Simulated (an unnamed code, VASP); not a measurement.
# C: VASP beside the unnamed code

```
CELL_PARAMETERS angstrom
2.44500 0.00000 0.00000
-1.22250 2.11743 0.00000
0.00000 0.00000 6.61046
ATOMIC_POSITIONS crystal
C 0.00000 0.00000 0.25000
C 0.00000 0.00000 0.75000
C 0.33333 0.66667 0.25000
C 0.66667 0.33333 0.75000
```

Alike in both runs: task single point; functional LDA; k mesh 15 × 15 × 5; no spin polarisation.

|  | VASP | unnamed code |
| --- | --- | --- |
| version | VASP 6.6.1 | unnamed code |
| potentials or method | VASP PAW LDA potentials, release 64 (C), cutoff 520 eV | plane waves (420 eV) with PAW, scalar-relativistic |
| occupations | methfessel-paxton of order 1, width 0.2 eV | cold, width 0.2 eV |
| valence electrons in the cell | 16 | 16 |

```csv
,VASP,unnamed code,unnamed code less VASP
pressure (GPa),0.8,0.0,-0.82
"traceless stress, the component that is largest in VASP (GPa)",-0.83,0.11,+0.940
```

LDA's correlation is that of Perdew and Zunger in VASP and of Perdew and Wang (1992) in the unnamed code.

Cost of the runs:

- unnamed code: 1.3 s of wall time on 2 threads of an Arm Neoverse V1, started by `dft run input.yaml --threads 2 --pin off --max-ram 5120MiB --backend cpu --events-out ev --progress --plain --runs-dir out`.

Each run was timed once on a shared host, so it is rough. A run may also have computed things that aren't shown. The unnamed code was a development build. These times show the scale of the cost.
